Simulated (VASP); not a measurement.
Set up this calculation in VASP 6.6.1, as the native input.

* Task: electric field gradients
* Functional: PBE
* Potentials or basis: VASP PAW PBE potentials, release 64 (Ta_pv, Sn_d, O)
* Cutoff: 520 eV
* k mesh: 5 × 5 × 5
* Occupations: fermi-dirac, width 0.02 eV
* Spin: no spin polarisation
* Dipole correction: no
* Further INCAR settings: LREAL = Auto; ALGO = Normal; EDIFF = 1e-08; NBANDS = 94

The structure of Ta2SnO7 lies in POSCAR:

```
Ta2SnO7
1.0
    8.5700000000     -2.4325000000      0.0000000000
    8.5700000000      2.4325000000      0.0000000000
   -0.0968259509      0.0000000000      5.5471550127
Ta Sn O
4 2 14
Direct
    0.9295000000      0.4101000000      0.6675000000
    0.5899000000      0.0705000000      0.8325000000
    0.0705000000      0.5899000000      0.3325000000
    0.4101000000      0.9295000000      0.1675000000
    0.7700000000      0.2300000000      0.2500000000
    0.2300000000      0.7700000000      0.7500000000
    0.6080000000      0.3920000000      0.7500000000
    0.3920000000      0.6080000000      0.2500000000
    0.9780000000      0.1720000000      0.5990000000
    0.8280000000      0.0220000000      0.9010000000
    0.0220000000      0.8280000000      0.4010000000
    0.1720000000      0.9780000000      0.0990000000
    0.5570000000      0.6910000000      0.4270000000
    0.3090000000      0.4430000000      0.0730000000
    0.4430000000      0.3090000000      0.5730000000
    0.6910000000      0.5570000000      0.9270000000
    0.1400000000      0.2940000000      0.3420000000
    0.7060000000      0.8600000000      0.1580000000
    0.8600000000      0.7060000000      0.6580000000
    0.2940000000      0.1400000000      0.8420000000
```

One way to write it, as run:

INCAR

```
SYSTEM = Ta2SnO7
PREC     = Accurate       ! precision mode
ENCUT    = 520            ! plane-wave cutoff, eV
EDIFF    = 1E-8           ! SCF threshold, eV
ISMEAR   = -1             ! smearing method
SIGMA    = 0.02           ! smearing width, eV
LREAL    = Auto         
LASPH    = .TRUE.         ! aspherical terms in the spheres
NELM     = 80             ! most SCF steps
ALGO     = Normal         ! electronic algorithm
ISIF     = 2              ! what is computed and relaxed
LWAVE    = .FALSE.        ! write WAVECAR
LCHARG   = .FALSE.        ! write CHGCAR
GGA      = PE             ! functional
LEFG     = .TRUE.       
NBANDS   = 94             ! bands
KPAR     = 4
```

KPOINTS

```
regular mesh
0
G
  5 5 5
  0 0 0
```

Potentials or basis: VASP PAW PBE potentials, release 64 (Ta_pv, Sn_d, O).

Command:

```console
$ cat potpaw_PBE.64/Ta_pv/POTCAR potpaw_PBE.64/Sn_d/POTCAR potpaw_PBE.64/O/POTCAR > POTCAR
$ mpirun -np 4 vasp_std > vasp.out
```

Results of the run:

```yaml
Pressure: 9.7 GPa
Largest_force: 4.559 eV/Å
Band_gap_on_the_k_mesh: 0.57 eV (least direct gap 0.60 eV)
Largest_electric_field_gradient_by_atom: Ta +245.3; Sn -253.3; O +212.5, +58.7, +17.8, -25.6 (each value once) V/Å²
```

Caveat: the stress differs along the axes, from -0 to 21 GPa; without QUAD_EFG the Cq values of the log hold for a quadrupole moment of 1 mb, not for the nuclei; spin-orbit coupling is left out, which moves the levels of the heavy elements; forces of over 1 eV/Å act on the atoms, so gaps and moduli don't describe the material at rest.

It took 25 min on 4 MPI ranks on Intel(R) Xeon(R) 6975P-C (Granite Rapids), on a shared host, peak memory 0.85 GiB a rank.
